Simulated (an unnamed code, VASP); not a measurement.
**C: VASP beside the unnamed code**

POSCAR

```
C
1.0
    3.2387990700      0.0000000000      0.0000000000
   -1.6193995351      2.8048822724      0.0000000000
    0.0000000000      0.0000000000      3.6745259633
C
3
Direct
    0.2254000000      0.0000000000      0.3333333333
    0.0000000000      0.2254000000      0.6666666667
    0.7746000000      0.7746000000      0.0000000000
```

INCAR.step1

```
PREC = Accurate
ENCUT = 600
ISMEAR = 0
SIGMA = 0.1
LREAL = F
LASPH = T
NELM = 80
GGA = PE
ALGO = Normal
EDIFF = 1E-4
LWAVE = T
LCHARG = F
```

INCAR.step2

```
PREC = Accurate
ENCUT = 600
EDIFF = 1E-7
ISMEAR = 0
SIGMA = 0.1
LREAL = F
LASPH = T
NELM = 80
ALGO = Normal
ISIF = 3
LWAVE = F
LCHARG = F
METAGGA = R2SCAN
LMIXTAU = T
IBRION = 2
NSW = 90
EDIFFG = -0.04
ISTART = 1
```

The input KPOINTS:

```
Automatic mesh
0
Gamma
  6 6 6
```

Input for the unnamed code:

```yaml
crystal:
  lattice:
    - [3.23879907, 0.0, 0.0]
    - [-1.6193995351, 2.8048822724, 0.0]
    - [0.0, 0.0, 3.6745259633]
  atoms:
    - { symbol: C, position: [0.2254, 0.0, 0.3333333333] }
    - { symbol: C, position: [0.0, 0.2254, 0.6666666667] }
    - { symbol: C, position: [0.7746, 0.7746, 0.0] }
basis:
  ecutwfc: 500
kpoints:
  mp_grid: { grid: [6, 6, 6] }
hamiltonian:
  xc: r2scan
scf:
  occupations: { method: gaussian, width: 0.1 }
  lower_state_search: "off"
output:
  forces: true
  stress: true
  eigenvalues: true
relax:
  adjacent_minimum: "off"
  f_tol: 0.04
  max_steps: 70
  cell: { stress_tol: 0.4 }
```

Alike in both runs: task relaxation of cell and atoms; functional r2SCAN; k mesh 6 × 6 × 6; occupations gaussian, width 0.1 eV; no spin polarisation.

|  | VASP | unnamed code |
| --- | --- | --- |
| version | VASP 6.6.1 | unnamed code |
| potentials or method | VASP PAW PBE potentials, release 64 (C), cutoff 600 eV | scalar-relativistic, plane waves, PAW |
| valence electrons in the cell | 12 | 12 |

|  | VASP | unnamed code | unnamed code less VASP |
| --- | --- | --- | --- |
| relaxed volume (Å³/atom) | 15.33 | 16.09 | +0.760 |
| relaxed cell length with the largest relative difference (Å) | 3.728 | 3.819 | +0.0909 |

VASP's potentials were made for PBE, not for r2SCAN.

The k mesh is coarse, so the values compare programs but aren't converged. Noted on VASP's run: the volume moved by over 15 %.
